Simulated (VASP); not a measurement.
Write the native input for VASP 6.6.1 that does the following.

| Quantity | Value |
| --- | --- |
| Task | single point |
| Functional | PBE |
| Potentials or basis | VASP PAW PBE potentials, release 64 (Ru_pv, C) |
| Cutoff | 600 eV |
| k mesh | 6 × 6 × 6 |
| Occupations | gaussian, width 0.1 eV |
| Spin | no spin polarisation |
| Dipole correction | no |
| Further INCAR settings | ALGO = Normal; EDIFF = 1e-06; NBANDS = 21 |

The structure of RuC3 lies in POSCAR:

```
RuC3
1.0
    0.0000000000      2.5782284299      2.5782284299
    2.5782284299      0.0000000000      2.5782284299
    2.5782284299      2.5782284299      0.0000000000
Ru C
1 3
Direct
    0.0000000000      0.0000000000      0.0000000000
    0.5000000000      0.5000000000      0.5000000000
    0.2500000000      0.2500000000      0.2500000000
    0.7500000000      0.7500000000      0.7500000000
```

These files were run (other wordings do the same):

INCAR

```
SYSTEM = RuC3
ALGO     = Normal         ! electronic algorithm
EDIFF    = 1E-6           ! SCF threshold, eV
ENCUT    = 600            ! plane-wave cutoff, eV
GGA      = PE             ! functional
GGA_COMPAT= .False.      
ISIF     = 2              ! what is computed and relaxed
ISMEAR   = 0              ! smearing method
LASPH    = .True.         ! aspherical terms in the spheres
LCHARG   = .False.        ! write CHGCAR
LREAL    = .False.        ! projectors in reciprocal space
LWAVE    = .False.        ! write WAVECAR
NBANDS   = 21             ! bands
NELM     = 120            ! most SCF steps
PREC     = Accurate       ! precision mode
SIGMA    = 0.1            ! smearing width, eV
```

KPOINTS

```
k-points
0
Gamma
  6 6 6
  0 0 0
```

Potentials or basis: VASP PAW PBE potentials, release 64 (Ru_pv, C).

Run with:

```bash
$ cat potpaw_PBE.64/Ru_pv/POTCAR potpaw_PBE.64/C/POTCAR > POTCAR
$ mpirun -np 1 vasp_std > vasp.out
```

Results of the run:

The pressure is -0.4 GPa. The band gap on the k mesh is zero (bands 13 and 14 overlap by 2.27 eV).

Wall time 17 s on 1 thread of Intel(R) Xeon(R) Processor (Emerald Rapids), on a shared host, peak memory 0.17 GiB.
